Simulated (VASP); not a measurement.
A run of VASP 6.6.1 is set up as follows.

The input INCAR:

```
PREC = Accurate
ENCUT = 600
EDIFF = 1E-6
ISMEAR = 0
SIGMA = 0.05
LREAL = False
LASPH = True
NELM = 200
ALGO = Normal
ISIF = 2
LWAVE = False
LCHARG = False
ISPIN = 2
MAGMOM = 0.69 0.69 0.36 0.36
LORBIT = 11
LMAXMIX = 4
LDAU = True
LDAUTYPE = 2
LDAUL = 2 -1
LDAUU = 6 0
LDAUJ = 0 0
LDAUPRINT = 1
GGA = PS
NBANDS = 29
GGA_COMPAT = False
```

KPOINTS

```
regular mesh
0
Gamma
  8 8 5
```

Contents of POSCAR:

```
CuO
1.0
    2.3418496200     -1.7112997200      0.0000000000
    2.3418496200      1.7112997200      0.0000000000
   -0.8500298600      0.0000000000      5.0578691900
Cu O
2 2
Direct
    0.0000000000      0.5000000000      0.0000000000
    0.5000000000      0.0000000000      0.5000000000
    0.5816000000      0.4184000000      0.2500000000
    0.4184000000      0.5816000000      0.7500000000
```

Potentials or basis: VASP PAW PBE potentials, release 64 (Cu, O).

Command:

```console
$ cat potpaw_PBE.64/Cu/POTCAR potpaw_PBE.64/O/POTCAR > POTCAR
$ mpirun -np 1 vasp_std > vasp.out
```

Q: What does it give for the pressure?

A: -5.4 GPa.

Q: What does it give for the net moment?

A: 2.00 μB per cell.

Stress tensor (GPa, compression positive):
```
-6.29  0.00  1.28
 0.00 -3.70  0.00
 1.28  0.00 -6.18
```

Caveat: the cell stands under tension; the PAW data sets were made with another functional, which shifts forces and pressure a little. The state reached can hang on the start; a lower one may exist.

The PBEsol+U single point behind this (4 atoms in its input) needed 5.9 min of wall time on one MPI rank of virtual AMD Turin. The host was shared with other jobs, which can slow a run.
